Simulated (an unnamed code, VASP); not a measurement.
**Be2Au in VASP and in the unnamed code**

```xyz
3
Lattice="3.8588 0.0000 0.0000 -1.9294 3.3418 0.0000 0.0000 0.0000 2.6897" Properties=species:S:1:pos:R:3 pbc="T T T"
Be    0.0000    2.2279    1.3448
Be    1.9294    1.1139    1.3448
Au    0.0000    0.0000    0.0000
```

Alike in both runs: functional PBE; k mesh 6 × 6 × 6; occupations gaussian, width 0.1 eV; no spin polarisation.

The unnamed code relaxed the structure, and its values are those at the end. VASP's run is a single point on that final structure, the one shown.

```csv
,VASP,unnamed code
version,VASP 6.6.1,unnamed code
potentials or method,"VASP PAW PBE potentials, release 64 (Be, Au), cutoff 600 eV","scalar-relativistic, plane waves, PAW"
valence electrons in the cell,15,23
```

```tsv
	VASP	unnamed code	unnamed code less VASP
gap on the k mesh at the Fermi level (eV)	none	none	-
pressure (GPa)	-0.2	0.0	+0.17
```

A gap of «none» marks a metal or a gap that the smearing closes. VASP's potentials hold 15 valence electrons a cell and the unnamed code's 23, so a difference there can come from the potentials and not from the codes.

The k mesh is coarse, so the values compare programs but aren't converged. Spin-orbit coupling is off throughout.

Run times:

- unnamed code: 6.8 s of wall time on 1 thread of an Intel Xeon Platinum 8488C (Sapphire Rapids), started by `dft run input.yaml --threads 1 --pin off --max-ram 2560MiB --backend cpu --events-out ev --progress --plain --runs-dir out`.

Each time is that of a single run on a host shared with other jobs, which can slow it. The unnamed code's time covers its whole relaxation, of 6 steps. The unnamed code was a development build. These times show the scale of the cost.
